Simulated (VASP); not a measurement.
# La (I4_1/amd) in VASP: a series of runs

Runs on La. Level: PBEsol. Tasks: relaxation of cell and atoms, single point.

All numbers are computed with VASP 6.6.1; they aren't measurements. Logs are shortened: lines on timing, memory, paths and dates and some standing lists are left out, and cuts for length are marked.

**1. The cell of the first run**

It takes space group I4_1/amd (No. 141, tetragonal). Conventional cell: a = 5.621 Å, b = 5.621 Å, c = 3.092 Å, α = 90.00°, β = 90.00°, γ = 90.00°. La (site symmetry -4m2) has 10 La at 2.91 to 3.64 Å within 3.8 Å.

**2. Relaxation of cell and atoms, PBEsol, target pressure 17 GPa, at which the enthalpy is minimised**

The input, INCAR:

```
ALGO = Normal
EDIFF = 1E-6
EDIFFG = -0.005
ENCUT = 600
GGA = PS
IBRION = 2
ISIF = 3
ISMEAR = -1
LASPH = T
LCHARG = F
LREAL = F
LWAVE = F
NELM = 80
NSW = 60
PREC = Accurate
PSTRESS = 170.0
SIGMA = 0.08
```

The input, KPOINTS:

```
k-points
0
Gamma
  14 14 14
```

The input, POSCAR:

```
La
1.0
   -2.8105983525      2.8105983525      1.5458290939
    2.8105983525     -2.8105983525      1.5458290939
    2.8105983525      2.8105983525     -1.5458290939
La
2
Direct
   -0.3750000000     -0.1250000000     -0.2500000000
    0.3750000000      0.1250000000      0.2500000000
```

Potentials or basis: VASP PAW PBE potentials, release 64 (La).

Launch:

```bash
$ cat potpaw_PBE.64/La/POTCAR > POTCAR
$ mpirun -np 1 vasp_std > vasp.out
```

OUTCAR:

```text
EDIFF = 1E-6
   EDIFFG = -0.005
   ENCUT = 600
   GGA = PS
   IBRION = 2
   ISIF = 3
   ISMEAR = -1
   LASPH = T
   LREAL = F
   NELM = 80
   NSW = 60
   PREC = Accurate
   PSTRESS = 170.0

 ion  position               nearest neighbor table
   1  0.625  0.875  0.750-   2 2.91   2 2.91   2 2.91   2 2.91   2 3.64   2 3.64   2 3.64   2 3.64

   2  0.375  0.125  0.250-   1 2.91   1 2.91   1 2.91   1 2.91   1 3.64   1 3.64   1 3.64   1 3.64

  LATTYP: Found a body centered tetragonal cell.
 ALAT       =     5.6211967050
 C/A-ratio  =     0.5500000000

  Lattice vectors:

 A1 = (  -2.8105983525,   2.8105983525,   1.5458290939)
 A2 = (   2.8105983525,  -2.8105983525,   1.5458290939)
 A3 = (   2.8105983525,   2.8105983525,  -1.5458290939)

Analysis of symmetry for initial positions (statically):
=====================================================================
 Subroutine PRICEL returns:
 Original cell was already a primitive cell.

 Routine SETGRP: Setting up the symmetry group for a
 body centered tetragonal supercell.

 Subroutine GETGRP returns: Found 16 space group operations
 (whereof  4 operations were pure point group operations)
 out of a pool of 16 trial point group operations.

The static configuration has the point symmetry C_2h.
 The point group associated with its full space group is D_4h.

Analysis of symmetry for dynamics (positions and initial velocities):
=====================================================================
 Subroutine PRICEL returns:
 Original cell was already a primitive cell.

 Routine SETGRP: Setting up the symmetry group for a
 body centered tetragonal supercell.

 Subroutine GETGRP returns: Found 16 space group operations
 (whereof  4 operations were pure point group operations)
 out of a pool of 16 trial point group operations.

The dynamic configuration has the point symmetry C_2h.
 The point group associated with its full space group is D_4h.

 Subroutine INISYM returns: Found 16 space group operations
 (whereof  4 operations are pure point group operations),
 and found     1 'primitive' translations

----------------------------------------------------------------------------------------

                                     Primitive cell

  volume of cell :      48.8449

  direct lattice vectors                    reciprocal lattice vectors
    -2.810598353  2.810598353  1.545829094     0.000000000  0.177898062  0.323451022
     2.810598353 -2.810598353  1.545829094     0.177898062  0.000000000  0.323451022
     2.810598353  2.810598353 -1.545829094     0.177898062  0.177898062  0.000000000

  length of vectors
     4.264799384  4.264799384  4.264799384     0.369145343  0.369145343  0.251585852

  position of ions in fractional coordinates (direct lattice)
     0.625000000  0.875000000  0.750000000
     0.375000000  0.125000000  0.250000000

  ion indices of the primitive-cell ions
   primitive index   ion index
                 1           1
                 2           2

----------------------------------------------------------------------------------------

 KPOINTS: k-points

Automatic generation of k-mesh.
 Grid dimensions read from file:
 generate k-points for:   14   14   14

 Generating k-lattice:

  Cartesian coordinates                     Fractional coordinates (reciprocal lattice)
     0.000000000  0.012707004  0.023103644     0.071428571 -0.000000000  0.000000000
     0.012707004  0.000000000  0.023103644    -0.000000000  0.071428571  0.000000000
     0.012707004  0.012707004  0.000000000     0.000000000  0.000000000  0.071428571

  Length of vectors
     0.026367524  0.026367524  0.017970418

  Shift w.r.t. Gamma in fractional coordinates (k-lattice)
     0.000000000  0.000000000  0.000000000

 Subroutine IBZKPT returns following result:
 ===========================================

 Found    244 irreducible k-points:

 Following reciprocal coordinates:
            Coordinates               Weight
  0.000000  0.000000  0.000000      1.000000
  0.071429 -0.000000  0.000000      8.000000
  0.142857 -0.000000  0.000000      8.000000
  0.214286 -0.000000  0.000000      8.000000
  0.285714 -0.000000  0.000000      8.000000
  0.357143 -0.000000  0.000000      8.000000
[... 16 lines left out ...]
  0.214286  0.142857  0.000000     16.000000
  0.285714  0.142857  0.000000     16.000000
 [... further k-points ...]
   k-points           NKPTS =    244   k-points in BZ     NKDIM =    244   number of bands    NBANDS=     15
   number of dos      NEDOS =    301   number of ions     NIONS =      2
   total plane-waves  NPLWV =  46656
   dimension x,y,z NGX =    36 NGY =   36 NGZ =   36
   dimension x,y,z NGXF=    72 NGYF=   72 NGZF=   72
   ions per type =               2
   NGX,Y,Z   is equivalent  to a cutoff of  14.03, 14.03, 14.03 a.u.
   NGXF,Y,Z  is equivalent  to a cutoff of  28.07, 28.07, 28.07 a.u.
 SYSTEM =  unknown system
   PREC   = accura    normal or accurate (medium, high low for compatibility)
   ISTART =      0    job   : 0-new  1-cont  2-samecut
   ICHARG =      2    charge: 1-file 2-atom 10-const
   ISPIN  =      1    spin polarized calculation?
   LNONCOLLINEAR =      F non collinear calculations
   LSORBIT =      F    spin-orbit coupling
   LASPH  =      T    aspherical Exc in radial PAW
   ENCUT  =  600.0 eV  44.10 Ry    6.64 a.u.   8.52  8.52  8.52*2*pi/ulx,y,z
   NELM   =     80;   NELMIN=  2; NELMDL= -5     # of ELM steps
   EDIFF  = 0.1E-05   stopping-criterion for ELM
   LREAL  =      F    real-space projection
   EDIFFG = -.5E-02   stopping-criterion for IOM
   NSW    =     60    number of steps for IOM
   IBRION =      2    ionic relax: 0-MD 1-quasi-New 2-CG
   NFREE  =      1    steps in history (QN), initial steepest desc. (CG)
   ISIF   =      3    stress and relaxation
   ISYM   =      2    0-nonsym 1-usesym 2-fastsym
   POTIM  = 0.5000    time-step for ionic-motion
   TEBEG  =    0.0;   TEEND  =   0.0 temperature during run
   PSTRESS=  170.0 pullay stress
   NELECT =      22.0000    total number of electrons
   NUPDOWN=      -1.0000    fix difference up-down
   EMIN   =  10.00;   EMAX   =-10.00  energy-range for DOS
   EFERMI =   0.00;   METHOD = LEGACY
   ISMEAR =    -1;   SIGMA  =   0.08  broadening in eV -4-tet -1-fermi 0-gaus
   EFERMI_NEDOS =   21; number of points for ismear=-14 and -15
   IALGO  =     38    algorithm
   IMIX   =      4    mixing-type and parameters
     AMIX     =   0.40;   BMIX     =  1.00
     AMIX_MAG =   1.60;   BMIX_MAG =  1.00
  volume/ion in A,a.u.               =      24.42       164.81
  Fermi-wavevector in a.u.,A,eV,Ry     =   1.254901  2.371419 21.426127  1.574776
  Thomas-Fermi vector in A             =   2.388683
   LORBIT       =      0    0 simple, 1 ext, 2 COOP (PROOUT), +10 PAW based schemes
   GGA     = PS    functional components
   LHFCALC =     F    Hartree Fock is set to
   AEXX    =    0.0000 exact exchange contribution
   IVDW    =     0    specifies the selected vdW correction
   LEPSILON=     F    determine dielectric tensor
   LRPA    =     F    only Hartree local field effects (RPA)
 conjugate gradient relaxation of ions
 non-spin polarized calculation
  energy-cutoff  :      600.00
  volume of cell :       48.84
 maximum number of plane-waves:      1658
 NGX is ok and might be reduce to    36

--------------------------------------- Ionic step        1  -------------------------------------------

 number of electron      22.0000001 magnetization

 Free energy of the ion-electron system (eV)
  ---------------------------------------------------
  ext. energy  EPLUGINS =         0.00000000
  ---------------------------------------------------
  free energy    TOTEN  =        -9.46741851 eV

  energy without entropy =       -9.40762238  energy(sigma->0) =       -9.43752044

------------------------ aborting loop because EDIFF is reached ----------------------------------------

  FORCE on cell =-STRESS in cart. coord.  units (eV):
  Direction    XX          YY          ZZ          XY          YZ          ZX
  --------------------------------------------------------------------------------------
  -------------------------------------------------------------------------------------
  Total        4.1232742      4.1232742      7.2595733      0.0000000     -0.0000000      0.0000000
  in kB      135.2489049    135.2489049    238.1237054      0.0000000     -0.0000000      0.0000000
  external PRESSURE =      -0.4594949 kB  Pullay stress =     170.0000000 kB
[... 289 lines left out ...]
  enthalpy is  TOTEN    =        -4.4039840865 eV   P V=        5.1919446199

--------------------------------------- Ionic step        9  -------------------------------------------

 number of electron      21.9999999 magnetization

 Free energy of the ion-electron system (eV)
  ---------------------------------------------------
  ext. energy  EPLUGINS =         0.00000000
  ---------------------------------------------------
  free energy    TOTEN  =        -9.59591415 eV

  energy without entropy =       -9.54853862  energy(sigma->0) =       -9.57222639

 E-fermi :  12.3325     XC(G=0): -11.4794

 val. band max:       12.3249066208   @ k =  -0.3571   0.5000   0.3571
 cond. band min:      12.3329099900   @ k =  -0.4286  -0.4286   0.3571
 fundamental gap:      0.0080033692
 Fermi energy:        12.3324529096

 k-point     1 :       0.0000    0.0000    0.0000
  band No.  band energies     occupation
      1     -20.9243      2.00000
      2     -18.7621      2.00000
      3      -5.7445      2.00000
      4      -5.7445      2.00000
      5      -2.6247      2.00000
      6      -2.5102      2.00000
      7      -1.5966      2.00000
      8      -1.5966      2.00000
      9       8.3417      2.00000
     10      10.1132      2.00000
     11      11.6184      1.99973
     12      11.7864      1.99783
     13      13.0774      0.00018
     14      13.5557      0.00000
     15      13.5573      0.00000
[... 397 lines left out ...]
 k-point    24 :       0.2857    0.1429    0.0000
  band No.  band energies     occupation
      1     -20.2230      2.00000
      2     -19.0553      2.00000
      3      -5.8275      2.00000
      4      -5.3398      2.00000
      5      -4.5924      2.00000
      6      -4.0433      2.00000
      7      -2.1098      2.00000
      8      -1.6994      2.00000
      9       9.6197      2.00000
     10      10.2694      2.00000
     11      11.9025      1.99078
     12      12.7990      0.00585
     13      13.6886      0.00000
     14      14.3534      0.00000
     15      14.6278      0.00000

 [... further k-points ...]

------------------------ aborting loop because EDIFF is reached ----------------------------------------

  FORCE on cell =-STRESS in cart. coord.  units (eV):
  Direction    XX          YY          ZZ          XY          YZ          ZX
  --------------------------------------------------------------------------------------
  -------------------------------------------------------------------------------------
  Total        5.1835674      5.1835674      5.1866361     -0.0000000     -0.0000000      0.0000000
  in kB      169.7261764    169.7261764    169.8266572     -0.0000000     -0.0000000      0.0000000
  external PRESSURE =      -0.2403300 kB  Pullay stress =     170.0000000 kB
[... 17 lines left out ...]
  FREE ENERGIE OF THE ION-ELECTRON SYSTEM (eV)
  ---------------------------------------------------
  free  energy   TOTEN  =        -9.5959141540 eV

  energy  without entropy=       -9.5485386246  energy(sigma->0) =       -9.57222639

  enthalpy is  TOTEN    =        -4.4039840059 eV   P V=        5.1919301481

 reached required accuracy - stopping structural energy minimisation
```

Wall time 12 min (1 thread of Intel Xeon 6975P-C (Granite Rapids), shared host); peak memory 0.41 GiB.

What came out:

```yaml
Free_energy: -9.5959 eV
Relaxed_volume: 24.47 Å³/atom
Relaxed_cell: a = 4.186 Å, b = 4.186 Å, c = 4.186 Å, α = 99.00°, β = 99.00°, γ = 133.41°
Space_group_after_relaxing_to_0.1_Å: I4_1/amd (No. 141)
Energy_change_on_relaxing_the_run_minimises_the_enthalpy: -64.2 meV/atom
Ionic_steps: 9
Pressure_after_relaxing: 17.0 GPa
Band_gap_on_the_k_mesh: zero (bands 11 and 12 overlap by 2.04 eV)
```

Step by step:
```csv
step,energy change (eV),largest force (eV/Å),pressure (GPa),volume (Å³)
1,0.0000,0.0000,16.95,48.84
2,-0.0953,0.0000,17.09,48.70
3,-0.0949,0.0000,17.58,48.62
4,-0.0940,0.0000,17.63,48.61
5,-0.1698,0.0000,16.16,49.33
6,-0.1274,0.0000,17.00,48.92
7,-0.1281,0.0000,16.98,48.93
8,-0.1285,0.0000,16.97,48.93
9,-0.1285,0.0000,16.98,48.93
```

Final structure:
```xyz
2
Lattice="-2.7185 2.7185 1.6553 2.7185 -2.7185 1.6553 2.7185 2.7185 -1.6553" Properties=species:S:1:pos:R:3 pbc="T T T"
La    2.7185    1.3592    1.2415
La    0.0000    1.3592    0.4138
```

Levels at points of the mesh, in eV from the Fermi level:
```csv
k point,band 7,band 8,band 9,band 10,band 11,band 12,band 13,band 14,band 15
"(0.00, 0.00, 0.00)",-13.93,-13.93,-3.99,-2.22,-0.71,-0.55,0.74,1.22,1.22
"(0.50, 0.00, 0.00)",-15.05,-13.93,-2.42,-1.94,-0.49,1.02,1.05,1.49,2.03
"(0.50, 0.50, 0.00)",-14.45,-14.45,-1.62,-1.62,0.09,0.09,1.53,1.53,2.24
"(0.50, 0.50, 0.50)",-13.15,-13.15,-1.07,-1.07,0.96,0.96,1.39,1.39,2.04
```

Caveat: the cell is relaxed towards a set pressure, so the run minimises the enthalpy, not the energy; the PAW data sets were made with another functional, which shifts forces and pressure a little; spin-orbit coupling is left out, which moves the levels of the heavy elements.

**3. Single point, PBEsol**

The input, INCAR:

```
ALGO = Normal
EDIFF = 1E-6
ENCUT = 520
GGA = PS
ISIF = 2
ISMEAR = -1
LASPH = T
LCHARG = T
LELF = T
LREAL = F
LVHAR = T
LWAVE = F
NBANDS = 18
NELM = 60
PREC = Accurate
SIGMA = 0.08
```

KPOINTS is that of step 2.

The input, POSCAR:

```
La
1.0
   -2.7174160153      2.7174160153      1.6529410502
    2.7174160153     -2.7174160153      1.6529410502
    2.7174160153      2.7174160153     -1.6529410502
La
2
Direct
   -0.3750000000     -0.1250000000     -0.2500000000
    0.3750000000      0.1250000000      0.2500000000
```

Potentials or basis: VASP PAW PBE potentials, release 64 (La).

Launch:

```bash
$ cat potpaw_PBE.64/La/POTCAR > POTCAR
$ mpirun -np 1 vasp_std > vasp.out
```

Wall time 4.7 min (1 thread of Intel Xeon Platinum 8375C at 2.90GHz (Ice Lake), shared host); peak memory 0.34 GiB.

It converged, with:

```yaml
Free_energy: -9.5840 eV
Pressure: 17.2 GPa
Band_gap_on_the_k_mesh: zero (bands 11 and 12 overlap by 2.05 eV)
```

Stress tensor (GPa, compression positive):
```
17.15  0.00  0.00
 0.00 17.15  0.00
 0.00  0.00 17.24
```

Levels at points of the mesh, in eV from the Fermi level:
```
           k point  band 9  band 10  band 11  band 12  band 13  band 14
(0.00, 0.00, 0.00)   -4.00    -2.21    -0.72    -0.55     0.74     1.21
(0.50, 0.00, 0.00)   -2.42    -1.94    -0.50     1.03     1.04     1.49
(0.50, 0.50, 0.00)   -1.62    -1.62     0.09     0.09     1.53     1.53
(0.50, 0.50, 0.50)   -1.07    -1.07     0.96     0.96     1.39     1.39
```

Caveat: the cell stands under pressure; the PAW data sets were made with another functional, which shifts forces and pressure a little; spin-orbit coupling is left out, which moves the levels of the heavy elements.

(Part 1 of 2 ends here.)
